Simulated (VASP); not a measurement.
Si5CN8:

```
CELL_PARAMETERS angstrom
7.48356 0.00000 0.00000
0.00000 2.85898 0.00000
-3.74178 0.00000 6.48096
ATOMIC_POSITIONS crystal
Si 0.59386 0.50000 0.82495
Si 0.82495 0.00000 0.23108
Si 0.76892 0.00000 0.59386
Si 0.23108 0.50000 0.40614
Si 0.40614 0.00000 0.17505
C 0.17505 0.50000 0.76892
N 0.33333 0.50000 0.66667
N 0.66667 0.00000 0.33333
N 0.70066 0.50000 0.66985
N 0.66985 0.00000 0.96919
N 0.03081 0.00000 0.70066
N 0.96919 0.50000 0.29934
N 0.29934 0.00000 0.33015
N 0.33015 0.50000 0.03081
```

| Property | Result |
| --- | --- |
| Program | VASP 6.6.1 |
| Task | relaxation of cell and atoms |
| Functional | PBE |
| Potentials or basis | VASP PAW PBE potentials, release 64 (Si, C, N) |
| Cutoff | 600 eV |
| k mesh | 4 × 8 × 4 |
| Occupations | fermi-dirac, width 0.02 eV |
| Spin | no spin polarisation |

At the start: pressure 4.2 GPa; volume 9.90 Å³/atom.

Question: Where does the relaxation end?

Answer: Over 34 steps the energy falls by 106.1 meV/atom; space group Pm (No. 6, to 0.1 Å) before and after.

The path:
| step | energy change (eV) | largest force (eV/Å) | pressure (GPa) | volume (Å³) |
| --- | --- | --- | --- | --- |
| 1 | 0.0000 | 4.5538 | 4.16 | 138.66 |
| 2 | -0.6858 | 3.7645 | -7.70 | 143.88 |
| 3 | -1.0525 | 2.4421 | -5.26 | 141.96 |
| 4 | -1.0715 | 3.3936 | 3.00 | 137.68 |
| 5 | -1.4057 | 1.1279 | -1.74 | 139.65 |
| 6 | -1.3985 | 1.3526 | 1.50 | 137.86 |
| 7 | -1.4601 | 0.2982 | -0.30 | 138.77 |
| 8 | -1.4693 | 0.2796 | 0.61 | 138.30 |
| 9 | -1.4698 | 0.1770 | 0.43 | 138.39 |
| 10 | -1.4739 | 0.1430 | -0.04 | 138.64 |
| 11 | -1.4741 | 0.1891 | -0.14 | 138.70 |
| 12 | -1.4770 | 0.1253 | -0.21 | 138.76 |
| 13 | -1.4772 | 0.1451 | -0.23 | 138.78 |
| 14 | -1.4799 | 0.1010 | 0.07 | 138.63 |
| 15 | -1.4803 | 0.1272 | 0.24 | 138.55 |
| 16 | -1.4825 | 0.0994 | 0.03 | 138.65 |
| 17 | -1.4827 | 0.1176 | -0.07 | 138.69 |
| 18 | -1.4844 | 0.0651 | -0.10 | 138.72 |
| 19 | -1.4844 | 0.0887 | -0.10 | 138.72 |
| 20 | -1.4852 | 0.0757 | 0.08 | 138.63 |
| 21 | -1.4852 | 0.0641 | 0.06 | 138.64 |
| 22 | -1.4856 | 0.0384 | 0.02 | 138.66 |
| 23 | -1.4856 | 0.0400 | 0.02 | 138.66 |
| 24 | -1.4857 | 0.0270 | -0.03 | 138.69 |
| 25 | -1.4857 | 0.0245 | -0.02 | 138.69 |
| 26 | -1.4858 | 0.0178 | -0.01 | 138.68 |
| 27 | -1.4858 | 0.0264 | -0.01 | 138.68 |
| 28 | -1.4858 | 0.0156 | 0.00 | 138.67 |
| 29 | -1.4858 | 0.0182 | 0.00 | 138.67 |
| 30 | -1.4859 | 0.0080 | 0.00 | 138.66 |
| 31 | -1.4859 | 0.0078 | 0.00 | 138.66 |
| 32 | -1.4859 | 0.0050 | 0.00 | 138.66 |
| 33 | -1.4859 | 0.0065 | 0.01 | 138.66 |
| 34 | -1.4859 | 0.0026 | 0.00 | 138.66 |

Final structure:
```
Si C N
1.0
     7.47312    0.00000    0.03213
     0.00000    2.86936    0.00000
    -3.70839    0.00000    6.45049
Si C N
5 1 8
Direct
  0.58916 0.50000 0.82773
  0.82282 0.00000 0.23334
  0.78544 0.00000 0.60426
  0.22693 0.50000 0.40809
  0.39695 0.00000 0.15837
  0.19376 0.50000 0.77448
  0.32011 0.50000 0.67578
  0.65998 0.00000 0.33318
  0.70874 0.50000 0.67895
  0.66213 0.00000 0.97078
  0.05527 0.00000 0.70957
  0.96552 0.50000 0.29642
  0.29745 0.00000 0.32789
  0.31574 0.50000 0.00116
```
